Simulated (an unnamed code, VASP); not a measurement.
Ti in VASP and in the unnamed code

The input POSCAR:

```
Ti
1.0
   -1.6163850000      1.6163850000      1.6656150000
    1.6163850000     -1.6163850000      1.6656150000
    1.6163850000      1.6163850000     -1.6656150000
Ti
1
Direct
    0.0000000000      0.0000000000      0.0000000000
```

File INCAR.step1:

```
  PREC = Accurate
  ENCUT = 520
  ISMEAR = 0
  SIGMA = 0.15
  LREAL = False
  LASPH = True
  NELM = 80
  NBANDS = 12
  GGA = PE
  ALGO = Normal
  EDIFF = 1E-4
  LWAVE = True
  LCHARG = False
```

The input INCAR.step2:

```
  PREC = Accurate
  ENCUT = 520
  EDIFF = 1E-7
  ISMEAR = 0
  SIGMA = 0.15
  LREAL = False
  LASPH = True
  NELM = 80
  ALGO = Normal
  ISIF = 2
  LWAVE = False
  LCHARG = False
  METAGGA = R2SCAN
  LMIXTAU = True
  NBANDS = 12
  ISTART = 1
```

The input KPOINTS:

```
regular mesh
0
Gamma
  20 20 20
```

Input for the unnamed code:

```yaml
crystal:
  lattice:
    - [-1.616385, 1.616385, 1.665615]
    - [1.616385, -1.616385, 1.665615]
    - [1.616385, 1.616385, -1.665615]
  atoms:
    - { symbol: Ti, position: [0.0, 0.0, 0.0] }
basis:
  ecutwfc: 500
kpoints:
  mp_grid: { grid: [20, 20, 20] }
hamiltonian:
  xc: r2scan
scf:
  occupations: { method: gaussian, width: 0.15 }
output:
  forces: true
  stress: true
  eigenvalues: true
```

Change from the starting cell: strain -0.015 along x and y, +0.015 along z, atoms carried along.

Alike in both runs: task single point; functional r2SCAN; k mesh 20 × 20 × 20; occupations gaussian, width 0.15 eV; no spin polarisation.

```csv
,VASP,unnamed code
version,VASP 6.6.1,unnamed code
potentials or method,"VASP PAW PBE potentials, release 64 (Ti_sv)","scalar-relativistic, plane waves, PAW"
plane-wave cutoff (eV),520,500
valence electrons in the cell,12,12
```

|  | VASP | unnamed code | unnamed code less VASP |
| --- | --- | --- | --- |
| gap on the k mesh at the Fermi level (eV) | none | none | - |
| pressure (GPa) | -0.8 | -1.2 | -0.42 |
| traceless stress, the component that is largest in VASP (GPa) | 0.73 | 0.72 | -0.008 |

VASP's potentials were made for PBE, not for r2SCAN. A gap of «none» marks a metal or a gap that the smearing closes.

Cost of the runs:

|  | VASP | unnamed code |
| --- | --- | --- |
| wall time | not given | 11 s |
| run on | 1 core | 1 thread |
| processor | AMD EPYC 7R43 (Zen 3) | AMD EPYC 7R43 (Zen 3) |
| launch command | `mpirun -np 1 vasp_std > vasp.out` | `dft run input.yaml --threads 1 --pin off --max-ram 2560MiB --backend cpu --events-out ev --progress --plain --runs-dir out` |

Each time is that of a single run on a host shared with other jobs, which can slow it. A run may also have computed things that aren't shown. The unnamed code was a development build.
